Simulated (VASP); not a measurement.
# Si16C17 (a cell with a defect) in VASP: a series of runs, part 2 of 2

VASP 6.6.1. The steps go on from the part before.

## (3) Single point, PBE

The input, INCAR:

```
PREC = Accurate ; ENCUT = 520
EDIFF = 1E-7 ; ISMEAR = 0
SIGMA = 0.02 ; LREAL = Auto
LASPH = T ; NELM = 100
ALGO = Normal ; ISIF = 2
LWAVE = F ; LCHARG = T
GGA = PE ; LELF = T
LVHAR = T ; NBANDS = 88
```

The input, KPOINTS:

```
regular mesh
0
Gamma
  2 2 2
```

The input, POSCAR:

```
Si16C17
1.0
    6.1838730322      0.0000000000      0.0000000000
   -3.0919365161      5.3553911397      0.0000000000
    0.0000000000      0.0000000000     10.1485845858
Si C
16 17
Direct
    0.1661804396      0.3316988346      0.2501660186
    0.1678336286      0.3350087703      0.7507806567
    0.1723647699      0.8332586516      0.2517944230
    0.1710963559      0.8362093231      0.7429936595
    0.6428105315      0.2850338958      0.2664401107
    0.6688137612      0.3369895780      0.7469465260
    0.6615913949      0.8334042993      0.2517272215
    0.6657878344      0.8362365854      0.7430061735
    0.3280268463      0.1616712911      0.5040277249
    0.3399175969      0.1728710333      0.9986959181
    0.3320995251      0.6634865516      0.4980445260
    0.3360664101      0.6715319024      0.9954279747
    0.8343429603      0.1616485103      0.5040192508
    0.8335635318      0.1728777555      0.9986976917
    0.8287006754      0.6566945174      0.4905185504
    0.8457396974      0.6908537404      0.9733936705
    0.1656229461      0.3305353342      0.4373339910
    0.1686748728      0.3367206900      0.9389597061
    0.1683076923      0.8332623862      0.4384949411
    0.1812333471      0.8443045302      0.9276002895
    0.6554367830      0.3101427994      0.4494517399
    0.6734781769      0.3463371678      0.9370036698
    0.6656665048      0.8332364310      0.4384415346
    0.6636807833      0.8443037832      0.9276047236
    0.3339141552      0.1652461934      0.1881316536
    0.3331031501      0.1700884167      0.6890246557
    0.3325981672      0.6645126205      0.1847228039
    0.3330190131      0.6653514014      0.6837401749
    0.8319891510      0.1653621513      0.1881254459
    0.8376606280      0.1700869229      0.6890199260
    0.8026716151      0.6044184105      0.2452113375
    0.8347529043      0.6688594552      0.6832832639
   -0.1121818493     -0.2248252216      0.1455454194
```

Potentials or basis: VASP PAW PBE potentials, release 64 (Si, C).

Command:

```console
$ cat potpaw_PBE.64/Si/POTCAR potpaw_PBE.64/C/POTCAR > POTCAR
$ mpirun -np 1 vasp_std > vasp.out
```

OUTCAR:

```text
PREC = Accurate
   ENCUT = 520
   EDIFF = 1E-7
   ISMEAR = 0
   LREAL = Auto
   LASPH = T
   NELM = 100
   ISIF = 2
   GGA = PE

 ion  position               nearest neighbor table
   1  0.166  0.332  0.250-  25 1.90  29 1.90  17 1.90  27 1.90  11 3.08   3 3.08   7 3.08   7 3.10
                             3 3.10   5 3.11   5 3.11  10 3.11  14 3.11  13 3.13   9 3.13
   2  0.168  0.335  0.751-  30 1.88  26 1.88  28 1.90  18 1.91  12 3.07  13 3.08   9 3.08  10 3.09
                            14 3.09   4 3.09   8 3.09   6 3.09   6 3.09   8 3.10   4 3.10  11 3.11
   3  0.172  0.833  0.252-  27 1.89  25 1.89  19 1.89  33 1.94  31 2.00   5 2.86   7 3.02  15 3.04
                            11 3.06   1 3.08   1 3.10   9 3.11  12 3.13  10 3.15
   4  0.171  0.836  0.743-  26 1.87  20 1.87  28 1.88  32 1.90  16 2.92   9 2.99   8 3.06  11 3.06
                             6 3.09   2 3.09   2 3.10   6 3.10  12 3.11   8 3.12
   5  0.643  0.285  0.266-  31 1.72  29 1.85  25 1.85  21 1.86   7 2.86   3 2.86   9 2.95  13 2.95
                            15 3.02   1 3.11   1 3.11
   6  0.669  0.337  0.747-  32 1.89  26 1.89  30 1.89  22 1.93  16 2.98   9 3.07  13 3.07   8 3.09
                             4 3.09   2 3.09   2 3.09   4 3.10   8 3.10  14 3.10  10 3.10  15 3.12
[... 281 lines left out ...]
      5      -4.0822      2.00000
      6      -4.0482      2.00000
[... 637 lines left out ...]
     77      13.5863      0.00000
     78      13.6324      0.00000
 [bands above 78 left out]

------------------------ aborting loop because EDIFF is reached ----------------------------------------

  FORCE on cell =-STRESS in cart. coord.  units (eV):
  Direction    XX          YY          ZZ          XY          YZ          ZX
  --------------------------------------------------------------------------------------
  -------------------------------------------------------------------------------------
  Total        8.0918636     20.4746237     14.4196562     -0.0150441     -5.0156067      0.0111032
  in kB       38.5746415     97.6043729     68.7397980     -0.0717166    -23.9098482      0.0529298
  external PRESSURE =      68.3062708 kB  Pullay stress =       0.0000000 kB

 VOLUME and BASIS-vectors are now :
 -----------------------------------------------------------------------------
  energy-cutoff  :      520.00
  volume of cell :      336.09
      direct lattice vectors                 reciprocal lattice vectors
     6.183873032  0.000000000  0.000000000     0.161710953  0.093363862  0.000000000
    -3.091936516  5.355391140  0.000000000     0.000000000  0.186727724  0.000000000
     0.000000000  0.000000000 10.148584586     0.000000000  0.000000000  0.098535908

 POSITION                                       TOTAL-FORCE (eV/Angst)
 -----------------------------------------------------------------------------------
      0.00205      1.77638      2.53883        -0.001036      0.004195     -0.001713
      0.00204      1.79410      7.61936         0.000377     -0.006048      0.000012
     -1.51050      4.46243      2.55536         0.001849     -0.002450     -0.000828
     -1.52747      4.47823      7.54033        -0.001981     -0.000194      0.003690
      3.09375      1.52647      2.70399         0.000581      0.027872     -0.004991
      3.09391      1.80471      7.58045         0.002022     -0.003728     -0.000697
[... 25 lines left out ...]
      3.09393      3.58200      6.93436         0.000073     -0.002993      0.015639
      3.09336      4.15136      1.47708        -0.000185      0.039070     -0.071173
 -----------------------------------------------------------------------------------
    total drift:                               -0.012497      0.013665      0.036662

  FREE ENERGIE OF THE ION-ELECTRON SYSTEM (eV)
  ---------------------------------------------------
  free  energy   TOTEN  =      -242.7353770322 eV

  energy  without entropy=     -242.7353770322  energy(sigma->0) =     -242.73537703
```

OSZICAR:

```text
N       E                     dE             d eps       ncg     rms          rms(c)
DAV:   1     0.417679749180E+03    0.41768E+03   -0.60935E+04  1408   0.136E+03
DAV:   2    -0.228581099398E+03   -0.64626E+03   -0.61348E+03  1744   0.241E+02
DAV:   3    -0.272383112450E+03   -0.43802E+02   -0.43317E+02  1704   0.599E+01
DAV:   4    -0.273346428326E+03   -0.96332E+00   -0.95966E+00  1720   0.969E+00
DAV:   5    -0.273372107607E+03   -0.25679E-01   -0.25652E-01  1680   0.154E+00    0.357E+01
DAV:   6    -0.243784954051E+03    0.29587E+02   -0.94652E+01  1592   0.232E+01    0.160E+01
DAV:   7    -0.242851922678E+03    0.93303E+00   -0.94222E+00  1752   0.793E+00    0.693E+00
DAV:   8    -0.242740849942E+03    0.11107E+00   -0.70479E-01  1600   0.235E+00    0.206E+00
DAV:   9    -0.242732927149E+03    0.79228E-02   -0.95874E-02  1712   0.954E-01    0.373E-01
DAV:  10    -0.242734455890E+03   -0.15287E-02   -0.76206E-03  1680   0.283E-01    0.219E-01
DAV:  11    -0.242735306115E+03   -0.85023E-03   -0.15677E-03  1584   0.137E-01    0.741E-02
DAV:  12    -0.242735348374E+03   -0.42258E-04   -0.18856E-04  1848   0.513E-02    0.357E-02
DAV:  13    -0.242735374496E+03   -0.26122E-04   -0.93355E-05  1584   0.321E-02    0.102E-02
DAV:  14    -0.242735375777E+03   -0.12803E-05   -0.58138E-06  1752   0.832E-03    0.463E-03
DAV:  15    -0.242735376677E+03   -0.90032E-06   -0.19012E-06  1600   0.415E-03    0.204E-03
DAV:  16    -0.242735376872E+03   -0.19502E-06   -0.11210E-07  1016   0.132E-03    0.112E-03
DAV:  17    -0.242735377069E+03   -0.19709E-06   -0.11421E-07  1016   0.109E-03    0.443E-04
DAV:  18    -0.242735377032E+03    0.36729E-07   -0.11995E-08   896   0.508E-04
   1 F= -.24273538E+03 E0= -.24273538E+03  d E =-.160726E-11
```

Run time: 12 min. Hardware: 1 thread of AMD EPYC 7R43 (Zen 3), shared host; peak memory 0.44 GiB.

What came out:

```
Free energy            : -242.7354 eV
Pressure               : 6.8 GPa
Largest force          : 0.085 eV/Å
Band gap on the k mesh : zero (bands 66 and 67 overlap by 1.17 eV)
```

Forces on the atoms (eV/Å):
```
Si  -0.001  0.004 -0.002
Si   0.000 -0.006  0.000
Si   0.002 -0.002 -0.001
Si  -0.002  0.000  0.004
Si   0.001  0.028 -0.005
Si   0.002 -0.004 -0.001
Si   0.001 -0.005  0.000
Si   0.001 -0.002  0.003
Si   0.005  0.002  0.000
Si   0.000 -0.001 -0.001
Si   0.001  0.006 -0.001
Si   0.001 -0.002 -0.003
Si  -0.004  0.002 -0.001
Si   0.004  0.000 -0.002
Si  -0.001  0.001 -0.003
Si  -0.001  0.006  0.018
C   -0.001  0.002 -0.001
C   -0.001 -0.007 -0.002
C   -0.009  0.000  0.003
C   -0.002 -0.001 -0.006
C    0.000 -0.006 -0.005
C   -0.001  0.005  0.004
C    0.004  0.002  0.005
C    0.002  0.001 -0.007
C    0.000  0.007  0.002
C    0.003 -0.008 -0.008
C    0.000  0.000  0.006
C   -0.001  0.005  0.008
C    0.000  0.010  0.002
C   -0.005 -0.007 -0.007
C    0.003 -0.064  0.055
C    0.000 -0.003  0.016
C    0.000  0.039 -0.071
```

Caveat: the k points lie up to 0.59 Å⁻¹ apart, too coarse for converged energies and pressures of a metal.

## (4) Single point, PBE

The input, INCAR:

```
SYSTEM = Si16C17
  PREC = Accurate
  ENCUT = 520
  EDIFF = 1E-6
  ISMEAR = 0
  SIGMA = 0.02
  LREAL = Auto
  LASPH = .TRUE.
  NELM = 60
  ALGO = Normal
  ISIF = 2
  LWAVE = .FALSE.
  LCHARG = .TRUE.
  GGA = PE
  LELF = .TRUE.
  LVHAR = .TRUE.
  NBANDS = 88
```

The input, KPOINTS:

```
regular mesh
0
G
  2 2 2
  0 0 0
```

The input, POSCAR:

```
Si16C17
1.0
    6.1838730322      0.0000000000      0.0000000000
   -3.0919365161      5.3553911397      0.0000000000
    0.0000000000      0.0000000000     10.1485845858
Si C
16 17
Direct
    0.1632459050      0.3303450586      0.2492410620
    0.1676712685      0.3337920524      0.7514275449
    0.1911367181      0.8458330833      0.2476337443
    0.1751719689      0.8377206973      0.7425903520
    0.6440200396      0.2992827150      0.2644639730
    0.6681426089      0.3341595326      0.7464552259
    0.6435327326      0.8390472111      0.2640081459
    0.6673616809      0.8338683176      0.7457413333
    0.3245307512      0.1612575025      0.5013105973
    0.3433419941      0.1727866324      0.9966382912
    0.3245918762      0.6619395125      0.5008315157
    0.3419603565      0.6707386830      0.9963248485
    0.8310614660      0.1645747205      0.5064385045
    0.8360865715      0.1679365665      0.9992968886
    0.8243802127      0.6609814125      0.4931164497
    0.8603688155      0.6822599703      0.9723083960
    0.1616866262      0.3300266879      0.4369099910
    0.1712960023      0.3357797690      0.9393788779
    0.1597934128      0.8293317676      0.4338820811
    0.1948546223      0.8481905208      0.9244026022
    0.6557361871      0.3166220647      0.4478250106
    0.6748874194      0.3389901788      0.9339168354
    0.6562977566      0.8369706121      0.4475232937
    0.6726740601      0.8367943411      0.9327020847
    0.3342228389      0.1691023076      0.1850933974
    0.3330993861      0.1696652917      0.6858722949
    0.3315443417      0.6631879740      0.1850525050
    0.3325394342      0.6632495942      0.6854164678
    0.8279226029      0.1615551465      0.1896763025
    0.8372343515      0.1685901135      0.6904284968
    0.7433863229      0.6186125184      0.2355077183
    0.8367328444      0.6683409123      0.6841116553
   -0.0768036241     -0.2801059644      0.1428486887
```

Potentials or basis: VASP PAW PBE potentials, release 64 (Si, C).

Command:

```console
$ cat potpaw_PBE.64/Si/POTCAR potpaw_PBE.64/C/POTCAR > POTCAR
$ mpirun -np 1 vasp_std > vasp.out
```

OUTCAR:

```text
SYSTEM = Si16C17
   PREC = Accurate
   ENCUT = 520
   EDIFF = 1E-6
   ISMEAR = 0
   LREAL = Auto
   LASPH = .TRUE.
   NELM = 60
   ISIF = 2
   GGA = PE

 ion  position               nearest neighbor table
   1  0.163  0.330  0.249-  25 1.89  29 1.89  27 1.90  17 1.90   7 3.07   5 3.08  14 3.08   3 3.09
                             3 3.11  11 3.11   9 3.11   5 3.12   7 3.13  10 3.14  12 3.15
   2  0.168  0.334  0.751-  30 1.87  26 1.89  28 1.89  18 1.91  13 3.07  12 3.07  10 3.07  14 3.08
                             6 3.09   9 3.09  11 3.09   8 3.09   4 3.09   8 3.09   6 3.09   4 3.09
   3  0.191  0.846  0.248-  33 1.79  25 1.85  27 1.85  19 1.90  31 2.40   5 2.81   7 2.82   9 3.08
                            11 3.08   1 3.09  12 3.09  10 3.09   1 3.11
   4  0.175  0.838  0.743-  20 1.85  26 1.87  28 1.87  32 1.91  16 2.88   9 3.00  11 3.01   8 3.06
[... 937 lines left out ...]
  external PRESSURE =      83.2129461 kB  Pullay stress =       0.0000000 kB

 VOLUME and BASIS-vectors are now :
 -----------------------------------------------------------------------------
  energy-cutoff  :      520.00
  volume of cell :      336.09
      direct lattice vectors                 reciprocal lattice vectors
     6.183873032  0.000000000  0.000000000     0.161710953  0.093363862  0.000000000
    -3.091936516  5.355391140  0.000000000     0.000000000  0.186727724  0.000000000
     0.000000000  0.000000000 10.148584586     0.000000000  0.000000000  0.098535908

 POSITION                                       TOTAL-FORCE (eV/Angst)
 -----------------------------------------------------------------------------------
     -0.01191      1.76913      2.52944        -0.010568      0.014554     -0.003174
      0.00479      1.78759      7.62593        -0.005820     -0.001681      0.001960
     -1.43330      4.52977      2.51313         0.010999     -0.012081     -0.008005
     -1.50694      4.48632      7.53624         0.005396     -0.001950      0.004040
      3.05717      1.60278      2.68393        -0.026249      0.052629     -0.016055
      3.09851      1.78956      7.57546         0.005818     -0.006824     -0.004929
[... 25 lines left out ...]
      3.10778      3.57923      6.94276         0.003646      0.000226      0.011925
      3.48306      3.85531      1.44971         0.131319     -0.081298     -0.071799
 -----------------------------------------------------------------------------------
    total drift:                               -0.002227     -0.003273      0.034728

  FREE ENERGIE OF THE ION-ELECTRON SYSTEM (eV)
  ---------------------------------------------------
  free  energy   TOTEN  =      -242.9973988390 eV

  energy  without entropy=     -242.9973988390  energy(sigma->0) =     -242.99739884
```

Run time: 10 min. Hardware: 1 thread of AMD EPYC 7R43 (Zen 3), shared host; peak memory 0.44 GiB.

What came out:

```
Free energy            : -242.9974 eV
Pressure               : 8.3 GPa
Largest force          : 0.170 eV/Å
Band gap on the k mesh : zero (bands 66 and 67 overlap by 1.17 eV)
```

Forces on the atoms (eV/Å):
```
Si  -0.011  0.015 -0.003
Si  -0.006 -0.002  0.002
Si   0.011 -0.012 -0.008
Si   0.005 -0.002  0.004
Si  -0.026  0.053 -0.016
Si   0.006 -0.007 -0.005
Si  -0.031  0.017  0.021
Si   0.003  0.005  0.004
Si   0.000  0.010 -0.011
Si  -0.004 -0.006 -0.005
Si   0.012  0.004  0.003
Si   0.007  0.001  0.014
Si  -0.008 -0.007 -0.001
Si   0.001 -0.002  0.003
Si  -0.020  0.019  0.004
Si   0.022 -0.012  0.023
C    0.002  0.001 -0.002
C    0.001 -0.008  0.001
C    0.002  0.010 -0.010
C    0.006  0.000 -0.002
C   -0.006  0.008 -0.003
C   -0.009 -0.017 -0.014
C   -0.016  0.006  0.009
C    0.029 -0.015  0.021
C   -0.008 -0.012  0.001
C    0.002 -0.008 -0.002
C    0.009  0.011 -0.001
C   -0.001  0.003  0.010
C   -0.016  0.029 -0.005
C   -0.004  0.000 -0.006
C   -0.090 -0.001  0.034
C    0.004  0.000  0.012
C    0.131 -0.081 -0.072
```

Caveat: the k points lie up to 0.59 Å⁻¹ apart, too coarse for converged energies and pressures of a metal.
